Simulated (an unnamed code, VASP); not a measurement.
**Two plane-wave programs on SnTe**

The input POSCAR:

```
SnTe
1.0
    0.0000000000      3.6111460000      3.6111460000
    3.6111460000      0.0000000000      3.6111460000
    3.6111460000      3.6111460000      0.0000000000
Te Sn
1 1
Direct
    0.2500000000      0.2500000000      0.2500000000
    0.0000000000      0.0000000000      0.0000000000
```

Contents of INCAR.step1:

```
SYSTEM = SnTe
  ALGO = Normal
  EDIFF = 1E-4
  ENCUT = 600
  GGA = PE
  ISMEAR = -1
  LASPH = .True.
  LCHARG = .False.
  LREAL = .False.
  LWAVE = .True.
  NELM = 100
  PREC = Accurate
  SIGMA = 0.05
```

File INCAR.step2:

```
SYSTEM = SnTe
  ALGO = Normal
  EDIFF = 1E-6
  EDIFFG = -0.01
  ENCUT = 600
  IBRION = 2
  ISIF = 3
  ISMEAR = -1
  ISTART = 1
  IVDW = 13
  LASPH = .True.
  LCHARG = .False.
  LMIXTAU = .True.
  LREAL = .False.
  LWAVE = .False.
  METAGGA = R2SCAN
  NELM = 100
  NSW = 60
  PREC = Accurate
  SIGMA = 0.05
  VDW_A1 = 0.51559235
  VDW_A2 = 5.77342911
  VDW_S6 = 1.0
  VDW_S8 = 0.6018749
```

The input KPOINTS:

```
k-points
0
Gamma
  7 7 7
  0 0 0
```

The input input.yaml:

```yaml
crystal:
  lattice:
    - [0.0, 3.611146, 3.611146]
    - [3.611146, 0.0, 3.611146]
    - [3.611146, 3.611146, 0.0]
  atoms:
    - { symbol: Te, position: [0.25, 0.25, 0.25] }
    - { symbol: Sn, position: [0.0, 0.0, 0.0] }
hamiltonian:
  xc: r2scan
  pseudopotentials: { kind: paw }
  dispersion: d4
kpoints:
  mp_grid: { grid: [7, 7, 7] }
scf:
  occupations: { method: fermi_dirac, width: 0.05 }
output:
  forces: true
  stress: true
  eigenvalues: true
relax:
  f_tol: 0.01
  max_steps: 40
  cell: { stress_tol: 0.05 }
```

Alike in both runs: task relaxation of cell and atoms; functional r2SCAN; dispersion D4; k mesh 7 × 7 × 7; occupations fermi-dirac, width 0.05 eV; no spin polarisation.

|  | VASP | unnamed code |
| --- | --- | --- |
| version | VASP 6.6.1 | unnamed code |
| potentials or method | VASP PAW PBE potentials, release 64 (Te, Sn_d) | unnamed-code PAW |
| plane-wave cutoff (eV) | 600 | 500 |
| valence electrons in the cell | 20 | 30 |

The unnamed code gave:

- gap on the k mesh at the Fermi level, each at its own relaxed structure (eV): 0.31
- relaxed volume (Å³/atom): 45.47
- relaxed length of the cell vector where the two differ most in proportion (Å): 5.048

**Question.** Which values does VASP return?

**Answer.** gap on the k mesh at the Fermi level, each at its own relaxed structure (eV): 0.31; relaxed volume (Å³/atom): 45.48; relaxed length of the cell vector where the two differ most in proportion (Å): 5.048.

VASP's potentials were made for PBE, not for r2SCAN. VASP's potentials hold 20 valence electrons a cell and the unnamed code's 30, so a difference there can come from the potentials and not from the codes.

Neither program's run includes spin-orbit coupling. Noted on the unnamed code's run: odd divisions of the mesh miss points on the zone boundary, where band edges often lie, so the gap on the mesh can be too wide; the plane-wave basis is chosen anew once the cell has moved, so the energies of steps on either side of that aren't comparable.

Cost of the runs:

- unnamed code: 14 s of wall time on 2 threads of an Intel Xeon Platinum 8488C (Sapphire Rapids), started by `dft run input.yaml --threads 2 --pin off --max-ram 5632MiB --backend cpu --events-out ev --progress --plain --runs-dir out`.

Each run was timed once on a host shared with other jobs, which can slow it. The unnamed code's time covers its whole relaxation, of 4 steps. The unnamed code was a development build. These times show the scale of the cost.
